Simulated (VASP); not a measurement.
Runs of VASP 6.6.1 on PC. The structure is that of space group Pm-3m (No. 221), or close to it. The cells are those of the table. 

```csv
cell,k mesh,gap on the mesh (eV),pressure (GPa)
"a = 2.674, b = 2.674, c = 2.673 Å, 2 atoms",7 × 7 × 5,none,-0.4
"a = 2.674 Å, 2 atoms",6 × 6 × 6,none,-0.3
"a = 2.677, b = 2.677, c = 2.671 Å, 2 atoms",7 × 7 × 5,none,-0.6
"a = 2.676 Å, 2 atoms",6 × 6 × 6,none,(a)
```

Alike in all rows: task single point; level PBE; potentials or basis VASP PAW PBE potentials, release 64 (P, C); no spin polarisation; cutoff (eV) 600; smearing gaussian 0.2 eV.

Q: Estimate the missing entries.

A: (a) -0.5.

Caveats: all runs use coarse meshes.

A gap of «none» marks levels without a gap at the run's occupations.

Timing: 4 timed runs behind this (PBE single point; inputs of 2 atoms) took 2 to 2.6 s of wall time each, on one MPI rank of Intel Xeon 6975P-C (Granite Rapids). The hosts were shared, so the times are rough.
